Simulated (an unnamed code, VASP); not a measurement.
# Two plane-wave programs on SnSe2

Contents of POSCAR:

```
SnSe2
1.0
    3.8109987816      0.0000000000      0.0000000000
   -1.9054993908      3.3004217586      0.0000000000
    0.0000000000      0.0000000000      6.1370000000
Sn Se
1 2
Direct
    0.0000000000      0.0000000000      0.0000000000
    0.3446955175      0.6893910351      0.2500000000
    0.6780288509      0.3560577018      0.7500000000
```

The input INCAR.step1:

```
PREC     = Accurate       # precision mode
ENCUT    = 520            # plane-wave cutoff, eV
ISMEAR   = 0              # smearing method
SIGMA    = 0.05           # smearing width, eV
LREAL    = False          # projectors in reciprocal space
LASPH    = True           # aspherical terms in the spheres
NELM     = 100            # most SCF steps
NBANDS   = 20             # bands
GGA      = PE             # functional
ALGO     = Normal         # electronic algorithm
EDIFF    = 1E-4           # SCF threshold, eV
LWAVE    = True           # write WAVECAR
LCHARG   = False          # write CHGCAR
```

The input INCAR.step2:

```
PREC     = Accurate       # precision mode
ENCUT    = 520            # plane-wave cutoff, eV
EDIFF    = 1E-6           # SCF threshold, eV
ISMEAR   = 0              # smearing method
SIGMA    = 0.05           # smearing width, eV
LREAL    = False          # projectors in reciprocal space
LASPH    = True           # aspherical terms in the spheres
NELM     = 100            # most SCF steps
ALGO     = Normal         # electronic algorithm
ISIF     = 2              # what is computed and relaxed
LWAVE    = False          # write WAVECAR
LCHARG   = False          # write CHGCAR
METAGGA  = R2SCAN         # meta-GGA
LMIXTAU  = True         
NBANDS   = 20             # bands
ISTART   = 1
```

Contents of KPOINTS:

```
Automatic mesh
0
Gamma
  12 12 6
```

Input for the unnamed code:

```yaml
crystal:
  lattice:
    - [3.8109987816, 0.0, 0.0]
    - [-1.9054993908, 3.3004217586, 0.0]
    - [0.0, 0.0, 6.137]
  atoms:
    - { symbol: Sn, position: [0.0, 0.0, 0.0] }
    - { symbol: Se, position: [0.3446955175, 0.6893910351, 0.25] }
    - { symbol: Se, position: [0.6780288509, 0.3560577018, 0.75] }
basis:
  ecutwfc: 500
kpoints:
  mp_grid: { grid: [12, 12, 6] }
hamiltonian:
  xc: r2scan
scf:
  occupations: { method: gaussian, width: 0.05 }
output:
  forces: true
  stress: true
  eigenvalues: true
```

Change from the starting cell: all Se atoms moved +0.075 Å, as atom 2 along Cartesian [0 1 0].

Alike in both runs: task single point; functional r2SCAN; k mesh 12 × 12 × 6; occupations gaussian, width 0.05 eV; no spin polarisation.

```csv
,VASP,unnamed code
version,VASP 6.6.1,unnamed code
potentials or method,"VASP PAW PBE potentials, release 64 (Sn_d, Se)","scalar-relativistic, plane waves, PAW"
plane-wave cutoff (eV),520,500
valence electrons in the cell,26,46
```

```csv
,VASP,unnamed code,unnamed code less VASP
gap on the k mesh at the Fermi level (eV),1.00,1.00,0.000
least direct gap on the mesh (eV),1.52,1.53,+0.008
pressure (GPa),3.5,3.5,-0.07
"traceless stress, the component that is largest in VASP (GPa)",0.91,0.92,+0.011
rms of the force components (eV/Å),0.307,0.300,-0.0063
```

VASP's potentials were made for PBE, not for r2SCAN. Atom by atom the forces differ by 0.007 eV/Å (rms over components). VASP's potentials hold 26 valence electrons a cell and the unnamed code's 46, so a difference there can come from the potentials and not from the codes.

Cost of the runs:

|  | unnamed code | VASP |
| --- | --- | --- |
| wall time | 67 s | not given |
| run on | 1 thread | 1 core |
| processor | Intel Xeon at 2.7 GHz | virtual AMD Turin |
| launch command | `dft run input.yaml --threads 1 --pin off --max-ram 2560MiB --backend cpu --events-out ev --progress --plain --runs-dir out` | `mpirun -np 1 vasp_std > vasp.out` |

Each run was timed once on a host shared with other jobs, which can slow it. A run may also have computed things that aren't shown. The unnamed code was a development build.
